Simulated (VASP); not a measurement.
Input of a VASP 6.6.1 run:

Contents of POSCAR:

```
GdMn
1.0
    3.6371248547      0.0000000000      0.0000000000
    0.0000000000      3.6371248547      0.0000000000
    0.0000000000      0.0000000000      3.6371248547
Gd Mn
1 1
Direct
    0.0000000000      0.0000000000      0.0000000000
    0.5000000000      0.5000000000      0.5000000000
```

The input INCAR.step1:

```
SYSTEM = GdMn
ALGO     = Normal         ! electronic algorithm
EDIFF    = 1E-4           ! SCF threshold, eV
ENCUT    = 520            ! plane-wave cutoff, eV
GGA      = PE             ! functional
ISMEAR   = 0              ! smearing method
ISPIN    = 2              ! spin polarisation
LASPH    = .True.         ! aspherical terms in the spheres
LCHARG   = .False.        ! write CHGCAR
LDAU     = .True.         ! DFT+U
LDAUJ    = 0 0          
LDAUL    = 3 -1           ! shell
LDAUTYPE = 2            
LDAUU    = 2 0            ! U, eV
LMAXMIX  = 6              ! l up to which the mixer works
LREAL    = .False.        ! projectors in reciprocal space
LWAVE    = .True.         ! write WAVECAR
MAGMOM   = 7 -3.5         ! initial moments
NBANDS   = 26             ! bands
NELM     = 150            ! most SCF steps
PREC     = Accurate       ! precision mode
SIGMA    = 0.05           ! smearing width, eV
```

INCAR.step2

```
SYSTEM = GdMn
ALGO     = Normal         ! electronic algorithm
EDIFF    = 1E-7           ! SCF threshold, eV
ENCUT    = 520            ! plane-wave cutoff, eV
ISIF     = 2              ! what is computed and relaxed
ISMEAR   = 0              ! smearing method
ISPIN    = 2              ! spin polarisation
ISTART   = 1            
LASPH    = .True.         ! aspherical terms in the spheres
LCHARG   = .False.        ! write CHGCAR
LDAU     = .True.         ! DFT+U
LDAUJ    = 0 0          
LDAUL    = 3 -1           ! shell
LDAUPRINT= 1            
LDAUTYPE = 2            
LDAUU    = 2 0            ! U, eV
LMAXMIX  = 6              ! l up to which the mixer works
LMIXTAU  = .True.       
LORBIT   = 11             ! projections on sites
LREAL    = .False.        ! projectors in reciprocal space
LWAVE    = .False.        ! write WAVECAR
MAGMOM   = 7 -3.5         ! initial moments
METAGGA  = R2SCAN         ! meta-GGA
NBANDS   = 26             ! bands
NELM     = 150            ! most SCF steps
PREC     = Accurate       ! precision mode
SIGMA    = 0.05           ! smearing width, eV
```

File KPOINTS:

```
k-points
0
Gamma
  10 10 10
  0 0 0
```

Potentials or basis: VASP PAW PBE potentials, release 64 (Gd, Mn_pv).

The run is started by

```bash
$ cat potpaw_PBE.64/Gd/POTCAR potpaw_PBE.64/Mn_pv/POTCAR > POTCAR
$ cp INCAR.step1 INCAR
$ mpirun -np 1 vasp_std > vasp.out
$ cp INCAR.step2 INCAR
$ mpirun -np 1 vasp_std > vasp.out
```

Task: What does it give for the site moments?

Result: Gd +7.08; Mn -4.06 μB.

Task: Estimate the pressure.

Result: 0.3 GPa.

Eigenvalues of the final occupation matrices:
```
    site  spin  trace                         eigenvalues
site 1 f     1   6.92  0.99 0.99 0.99 0.99 0.99 0.99 0.99
site 1 f     2   0.02  0.00 0.00 0.00 0.00 0.00 0.00 0.00
```

Caveat: the PAW data sets were made with another functional, which shifts forces and pressure a little; spin-orbit coupling is left out, which moves the levels of the heavy elements. The state reached can hang on the start; a lower one may exist.

Time and hardware: the r2SCAN+U single point behind this (2 atoms in its input) needed 7 min of wall time on one MPI rank of Intel Xeon Platinum 8488C (Sapphire Rapids). The host was shared with other jobs, which can slow a run.
